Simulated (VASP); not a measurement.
# Be3TeSe2 (P4mm) in VASP: relaxation of cell and atoms with PBE

Aim: the relaxation of cell and atoms of Be3TeSe2 with PBE.

Program: VASP 6.6.1. These are calculated values, not measurements. Logs are shortened: lines on timing, memory, paths and dates and some standing lists are left out, and cuts for length are marked.

**1. The cell of the first run**

The structure is tetragonal, space group P4mm (No. 99). The conventional cell has a = 3.556 Å, b = 3.556 Å, c = 7.739 Å, α = 90.00°, β = 90.00°, γ = 90.00°. Be (site symmetry 2mm) has 10 Be at 2.51 to 3.56 Å and 4 Se at 2.71 to 2.73 Å and 2 Te at 3.40 Å within 3.6 Å. Within 3.6 Å of Be (site symmetry 4mm) lie 5 Se at 2.66 to 2.74 Å and 4 Te at 3.15 Å and 8 Be at 3.44 to 3.56 Å. Within 3.6 Å of Te (site symmetry 4mm) lie 5 Se at 2.66 to 2.76 Å and 8 Be at 3.15 to 3.40 Å and 4 Te at 3.56 Å. Se (site symmetry 4mm) has 8 Be at 2.66 to 2.73 Å and 1 Te at 2.76 Å and 4 Se at 3.56 Å within 3.6 Å. Within 3.6 Å of Se (site symmetry 4mm) lie 4 Te at 2.66 Å and 5 Be at 2.71 to 2.74 Å and 4 Se at 3.56 Å.

The cell was generated, and may not be a known phase.

**2. Relaxation of cell and atoms, PBE**

Input file INCAR:

```
ALGO = Normal
EDIFF = 1E-7
EDIFFG = -0.08
ENCUT = 600
GGA = PE
GGA_COMPAT = F
IBRION = 2
ISIF = 3
ISMEAR = 0
LASPH = T
LCHARG = F
LREAL = F
LWAVE = F
NELM = 120
NELMIN = 4
NSW = 36
PREC = Accurate
SIGMA = 0.15
```

Input file KPOINTS:

```
k-points
0
Gamma
  3 3 2
```

Input file POSCAR:

```
Be3TeSe2
1.0
    3.5556740600      0.0000000000      0.0000000000
    0.0000000000      3.5556740600      0.0000000000
    0.0000000000      0.0000000000      7.7386324700
Be Te Se
3 1 2
Direct
    0.5000000000      0.0000000000      0.9983087800
    0.0000000000      0.5000000000      0.9983087800
    0.0000000000      0.0000000000      0.3792572600
    0.5000000000      0.5000000000      0.6236239100
    0.5000000000      0.5000000000      0.2665635600
    0.0000000000      0.0000000000      0.7339377400
```

Potentials or basis: VASP PAW PBE potentials, release 64 (Be, Te, Se).

On the command line:

```sh
> cat potpaw_PBE.64/Be/POTCAR potpaw_PBE.64/Te/POTCAR potpaw_PBE.64/Se/POTCAR > POTCAR
> mpirun -np 1 vasp_std > vasp.out
```

OUTCAR:

```text
EDIFF = 1E-7
   EDIFFG = -0.08
   ENCUT = 600
   GGA = PE
   IBRION = 2
   ISIF = 3
   ISMEAR = 0
   LASPH = T
   LREAL = F
   NELM = 120
   NELMIN = 4
   NSW = 36
   PREC = Accurate

 ion  position               nearest neighbor table
   1  0.500  0.000  0.998-
   2  0.000  0.500  0.998-
   3  0.000  0.000  0.379-
   4  0.500  0.500  0.624-   6 2.66   6 2.66   6 2.66   6 2.66   5 2.76
   5  0.500  0.500  0.267-   4 2.76
   6  0.000  0.000  0.734-   4 2.66   4 2.66   4 2.66   4 2.66

  LATTYP: Found a simple tetragonal cell.
 ALAT       =     3.5556740600
 C/A-ratio  =     2.1764178435

  Lattice vectors:

 A1 = (   3.5556740600,   0.0000000000,   0.0000000000)
 A2 = (   0.0000000000,   3.5556740600,   0.0000000000)
 A3 = (   0.0000000000,   0.0000000000,   7.7386324700)

Analysis of symmetry for initial positions (statically):
=====================================================================
 Subroutine PRICEL returns:
 Original cell was already a primitive cell.

 Routine SETGRP: Setting up the symmetry group for a
 simple tetragonal supercell.

 Subroutine GETGRP returns: Found  8 space group operations
 (whereof  8 operations were pure point group operations)
 out of a pool of 16 trial point group operations.

The static configuration has the point symmetry C_4v.

Analysis of symmetry for dynamics (positions and initial velocities):
=====================================================================
 Subroutine PRICEL returns:
 Original cell was already a primitive cell.

 Routine SETGRP: Setting up the symmetry group for a
 simple tetragonal supercell.

 Subroutine GETGRP returns: Found  8 space group operations
 (whereof  8 operations were pure point group operations)
 out of a pool of 16 trial point group operations.

The dynamic configuration has the point symmetry C_4v.

 Subroutine INISYM returns: Found  8 space group operations
 (whereof  8 operations are pure point group operations),
 and found     1 'primitive' translations

----------------------------------------------------------------------------------------

                                     Primitive cell

  volume of cell :      97.8381

  direct lattice vectors                    reciprocal lattice vectors
     3.555674060  0.000000000  0.000000000     0.281240626  0.000000000  0.000000000
     0.000000000  3.555674060  0.000000000     0.000000000  0.281240626  0.000000000
     0.000000000  0.000000000  7.738632470     0.000000000  0.000000000  0.129221798

  length of vectors
     3.555674060  3.555674060  7.738632470     0.281240626  0.281240626  0.129221798

  position of ions in fractional coordinates (direct lattice)
     0.500000000  0.000000000  0.998308780
     0.000000000  0.500000000  0.998308780
     0.000000000  0.000000000  0.379257260
     0.500000000  0.500000000  0.623623910
     0.500000000  0.500000000  0.266563560
     0.000000000  0.000000000  0.733937740

  ion indices of the primitive-cell ions
   primitive index   ion index
                 1           1
                 2           2
                 3           3
                 4           4
                 5           5
                 6           6

----------------------------------------------------------------------------------------

 KPOINTS: k-points

Automatic generation of k-mesh.
 Grid dimensions read from file:
 generate k-points for:    3    3    2

 Generating k-lattice:

  Cartesian coordinates                     Fractional coordinates (reciprocal lattice)
     0.093746875  0.000000000  0.000000000     0.333333333  0.000000000  0.000000000
     0.000000000  0.093746875  0.000000000     0.000000000  0.333333333  0.000000000
     0.000000000  0.000000000  0.064610899     0.000000000  0.000000000  0.500000000

  Length of vectors
     0.093746875  0.093746875  0.064610899

  Shift w.r.t. Gamma in fractional coordinates (k-lattice)
     0.000000000  0.000000000  0.000000000

 Subroutine IBZKPT returns following result:
 ===========================================

 Found      6 irreducible k-points:

 Following reciprocal coordinates:
            Coordinates               Weight
  0.000000  0.000000  0.000000      1.000000
  0.333333  0.000000  0.000000      4.000000
  0.333333  0.333333  0.000000      4.000000
  0.000000  0.000000  0.500000      1.000000
  0.333333  0.000000  0.500000      4.000000
  0.333333  0.333333  0.500000      4.000000
   k-points           NKPTS =      6   k-points in BZ     NKDIM =      6   number of bands    NBANDS=     16
   number of dos      NEDOS =    301   number of ions     NIONS =      6
   total plane-waves  NPLWV =  50176
   dimension x,y,z NGX =    28 NGY =   28 NGZ =   64
   dimension x,y,z NGXF=    56 NGYF=   56 NGZF=  128
   ions per type =               3   1   2
   NGX,Y,Z   is equivalent  to a cutoff of  13.09, 13.09, 13.75 a.u.
   NGXF,Y,Z  is equivalent  to a cutoff of  26.18, 26.18, 27.50 a.u.
 SYSTEM =  unknown system
   PREC   = accura    normal or accurate (medium, high low for compatibility)
   ISTART =      0    job   : 0-new  1-cont  2-samecut
   ICHARG =      2    charge: 1-file 2-atom 10-const
   ISPIN  =      1    spin polarized calculation?
   LNONCOLLINEAR =      F non collinear calculations
   LSORBIT =      F    spin-orbit coupling
   LASPH  =      T    aspherical Exc in radial PAW
   ENCUT  =  600.0 eV  44.10 Ry    6.64 a.u.   7.10  7.10 15.46*2*pi/ulx,y,z
   NELM   =    120;   NELMIN=  4; NELMDL= -5     # of ELM steps
   EDIFF  = 0.1E-06   stopping-criterion for ELM
   LREAL  =      F    real-space projection
   EDIFFG = -.8E-01   stopping-criterion for IOM
   NSW    =     36    number of steps for IOM
   IBRION =      2    ionic relax: 0-MD 1-quasi-New 2-CG
   NFREE  =      1    steps in history (QN), initial steepest desc. (CG)
   ISIF   =      3    stress and relaxation
   ISYM   =      2    0-nonsym 1-usesym 2-fastsym
   POTIM  = 0.5000    time-step for ionic-motion
   TEBEG  =    0.0;   TEEND  =   0.0 temperature during run
   PSTRESS=    0.0 pullay stress
   NELECT =      24.0000    total number of electrons
   NUPDOWN=      -1.0000    fix difference up-down
   EMIN   =  10.00;   EMAX   =-10.00  energy-range for DOS
   EFERMI =   0.00;   METHOD = LEGACY
   ISMEAR =     0;   SIGMA  =   0.15  broadening in eV -4-tet -1-fermi 0-gaus
   EFERMI_NEDOS =   21; number of points for ismear=-14 and -15
   IALGO  =     38    algorithm
   IMIX   =      4    mixing-type and parameters
     AMIX     =   0.40;   BMIX     =  1.00
     AMIX_MAG =   1.60;   BMIX_MAG =  1.00
  volume/ion in A,a.u.               =      16.31       110.04
  Fermi-wavevector in a.u.,A,eV,Ry     =   1.024808  1.936606 14.289269  1.050232
  Thomas-Fermi vector in A             =   2.158615
   LORBIT       =      0    0 simple, 1 ext, 2 COOP (PROOUT), +10 PAW based schemes
   GGA     = PE    functional components
   LHFCALC =     F    Hartree Fock is set to
   AEXX    =    0.0000 exact exchange contribution
   IVDW    =     0    specifies the selected vdW correction
   LEPSILON=     F    determine dielectric tensor
   LRPA    =     F    only Hartree local field effects (RPA)
 conjugate gradient relaxation of ions
 non-spin polarized calculation
 Gauss-broadening in eV      SIGMA  =   0.15
  energy-cutoff  :      600.00
  volume of cell :       97.84
 maximum number of plane-waves:      3278
   NGX = 15   NGY = 15   NGZ = 31

--------------------------------------- Ionic step        1  -------------------------------------------

 number of electron      24.0000001 magnetization

 Free energy of the ion-electron system (eV)
  ---------------------------------------------------
  ext. energy  EPLUGINS =         0.00000000
  ---------------------------------------------------
  free energy    TOTEN  =       -15.71054426 eV

  energy without entropy =      -15.63219699  energy(sigma->0) =      -15.67137062

 E-fermi :   7.1502     XC(G=0): -10.2413

 val. band max:        7.1362262302   @ k =   0.3333   0.0000   0.0000
 cond. band min:       7.1900060875   @ k =   0.3333   0.3333   0.5000
 fundamental gap:      0.0537798573
 Fermi energy:         7.1502119292

 k-point     1 :       0.0000    0.0000    0.0000
  band No.  band energies     occupation
      1     -10.2424      2.00000
      2      -7.5583      2.00000
      3      -3.6090      2.00000
      4       0.5562      2.00000
      5       1.7257      2.00000
      6       1.7257      2.00000
[... 8 lines left out ...]
     15       8.5531      0.00000
     16      10.3138      0.00000
[... 206 lines left out ...]
  FREE ENERGIE OF THE ION-ELECTRON SYSTEM (eV)
  ---------------------------------------------------
  free  energy   TOTEN  =       -16.5132182775 eV

  energy  without entropy=      -16.4600071733  energy(sigma->0) =      -16.48661273

 E-fermi :   5.0492     XC(G=0):  -9.2915

 val. band max:        5.0357142490   @ k =   0.3333   0.3333   0.0000
 cond. band min:       5.0856767802   @ k =   0.3333   0.0000   0.5000
 fundamental gap:      0.0499625311
 Fermi energy:         5.0491617899

 k-point     1 :       0.0000    0.0000    0.0000
  band No.  band energies     occupation
      1     -10.7176      2.00000
      2      -8.6513      2.00000
      3      -6.6273      2.00000
      4      -0.5862      2.00000
      5      -0.5862      2.00000
      6      -0.0812      2.00000
[... 8 lines left out ...]
     15       6.5518      0.00000
     16       7.7613      0.00000
[... 78 lines left out ...]
  band No.  band energies     occupation
      1      -9.7891      2.00000
      2      -8.5782      2.00000
      3      -5.4907      2.00000
      4      -1.8889      2.00000
      5      -1.6572      2.00000
      6      -0.5857      2.00000
[... 8 lines left out ...]
     15       7.4150      0.00000
     16       8.5886      0.00000

[... ionic steps 4 to 22 ...]

--------------------------------------- Ionic step       23  -------------------------------------------

 number of electron      23.9999997 magnetization

------------------------ aborting loop because EDIFF is reached ----------------------------------------

  FORCE on cell =-STRESS in cart. coord.  units (eV):
  Direction    XX          YY          ZZ          XY          YZ          ZX
  --------------------------------------------------------------------------------------
  -------------------------------------------------------------------------------------
  Total       -0.1701734     -0.1701734      0.0428422      0.0000000      0.0000000     -0.0000000
  in kB       -1.8628738     -1.8628738      0.4689902      0.0000000      0.0000000     -0.0000000
  external PRESSURE =      -1.0855858 kB  Pullay stress =       0.0000000 kB
[... 65 lines left out ...]
  energy  without entropy=      -22.8184403849  energy(sigma->0) =      -22.81874493

--------------------------------------- Ionic step       25  -------------------------------------------

 number of electron      24.0000001 magnetization

 Free energy of the ion-electron system (eV)
  ---------------------------------------------------
  ext. energy  EPLUGINS =         0.00000000
  ---------------------------------------------------
  free energy    TOTEN  =       -22.82184204 eV

  energy without entropy =      -22.82123847  energy(sigma->0) =      -22.82154026

 E-fermi :   2.7568     XC(G=0):  -7.9173

 val. band max:        2.4276323348   @ k =   0.3333   0.0000   0.5000
 cond. band min:       3.0849221742   @ k =   0.3333   0.3333   0.0000
 fundamental gap:      0.6572898395
 Fermi energy:         2.7568355590

 k-point     1 :       0.0000    0.0000    0.0000
  band No.  band energies     occupation
      1     -11.9073      2.00000
      2     -10.6196      2.00000
      3      -9.3744      2.00000
      4      -2.2922      2.00000
      5      -1.1245      2.00000
      6      -1.1245      2.00000
[... 8 lines left out ...]
     15       5.5959      0.00000
     16       5.9046      0.00000
[... 126 lines left out ...]
  FREE ENERGIE OF THE ION-ELECTRON SYSTEM (eV)
  ---------------------------------------------------
  free  energy   TOTEN  =       -22.8218420430 eV

  energy  without entropy=      -22.8212384721  energy(sigma->0) =      -22.82154026

 reached required accuracy - stopping structural energy minimisation
```

Run time: 7.2 min. Hardware: 1 thread of Intel Xeon 8481C, shared host; peak memory 0.22 GiB.

Results:

| Property | Result |
| --- | --- |
| Free energy | -22.8218 eV |
| Relaxed volume | 24.35 Å³/atom |
| Relaxed cell | a = 3.629 Å, b = 3.629 Å, c = 11.096 Å, α = 90.00°, β = 90.00°, γ = 90.00° |
| Space group after relaxing (to 0.1 Å) | P4mm (No. 99) |
| Energy gained by relaxing | 1185.2 meV/atom |
| Ionic steps | 25 |
| Pressure after relaxing | 0.2 GPa |
| Largest force after relaxing | 0.068 eV/Å |
| Band gap on the k mesh | 0.66 eV (least direct gap 1.49 eV) |

Forces on the atoms (eV/Å):
```
Be   0.000  0.000 -0.026
Be   0.000  0.000 -0.026
Be   0.000  0.000  0.068
Te   0.000  0.000  0.004
Se   0.000  0.000 -0.050
Se   0.000  0.000  0.030
```

The path:
| step | energy change (eV) | largest force (eV/Å) | pressure (GPa) | volume (Å³) |
| --- | --- | --- | --- | --- |
| 1 | 0.0000 | 2.3504 | 9.70 | 97.84 |
| 2 | -0.7554 | 2.3696 | -1.98 | 112.46 |
| 3 | -0.8027 | 2.4007 | -4.60 | 118.22 |
| 4 | -1.6292 | 3.0641 | -5.09 | 118.00 |
| 5 | -3.2288 | 1.7787 | -2.00 | 116.61 |
| 6 | -3.6414 | 1.2898 | 2.98 | 109.59 |
| 7 | -3.6613 | 1.3521 | 4.91 | 107.82 |
| 8 | -4.0175 | 1.3405 | 5.54 | 109.05 |
| 9 | -4.3609 | 2.7039 | 6.63 | 110.83 |
| 10 | -4.8244 | 2.6736 | 4.03 | 115.86 |
| 11 | -5.6524 | 2.0008 | -1.00 | 130.83 |
| 12 | -5.7366 | 3.8878 | -5.12 | 160.28 |
| 13 | -5.9891 | 2.4497 | -3.08 | 142.00 |
| 14 | -6.6134 | 1.8093 | -2.64 | 144.37 |
| 15 | -6.7805 | 1.3365 | -2.16 | 145.57 |
| 16 | -6.8036 | 1.5113 | -1.85 | 146.12 |
| 17 | -6.9789 | 0.5714 | 0.56 | 141.70 |
| 18 | -6.9926 | 0.4648 | 1.59 | 140.07 |
| 19 | -7.0457 | 0.3885 | 0.60 | 142.92 |
| 20 | -7.0561 | 0.3376 | -0.07 | 145.02 |
| 21 | -7.0734 | 0.2785 | -0.26 | 145.73 |
| 22 | -7.0926 | 0.3839 | -0.72 | 147.51 |
| 23 | -7.1055 | 0.2353 | -0.11 | 146.36 |
| 24 | -7.1085 | 0.1211 | 0.36 | 145.51 |
| 25 | -7.1113 | 0.0678 | 0.24 | 146.12 |

Final structure:
```cif
data_structure
_symmetry_space_group_name_H-M 'P 1'
_symmetry_Int_Tables_number 1
_cell_length_a 3.6289
_cell_length_b 3.6289
_cell_length_c 11.0958
_cell_angle_alpha 90.000
_cell_angle_beta 90.000
_cell_angle_gamma 90.000
_cell_volume 146.12
loop_
_atom_site_label
_atom_site_type_symbol
_atom_site_fract_x
_atom_site_fract_y
_atom_site_fract_z
_atom_site_occupancy
Be1 Be 0.50000 0.00000 0.99982 1
Be2 Be 0.00000 0.50000 0.99982 1
Be3 Be 0.00000 0.00000 0.49880 1
Te1 Te 0.50000 0.50000 0.50197 1
Se1 Se 0.50000 0.50000 0.12064 1
Se2 Se 0.00000 0.00000 0.87895 1
```

Caveat: the k points lie up to 0.58 Å⁻¹ apart in the final cell; the volume moved by over 15 % at a fixed basis, so the end points are rough; semilocal functionals underestimate gaps, and a narrow one can read as zero; spin-orbit coupling is left out, which moves the levels of the heavy elements; this functional lacks dispersion, which binds layers or chains, so the pressure and a relaxed spacing across them are unreliable; the relaxation stopped at a loose force limit of 0.08 eV/Å, so its end isn't a converged minimum.
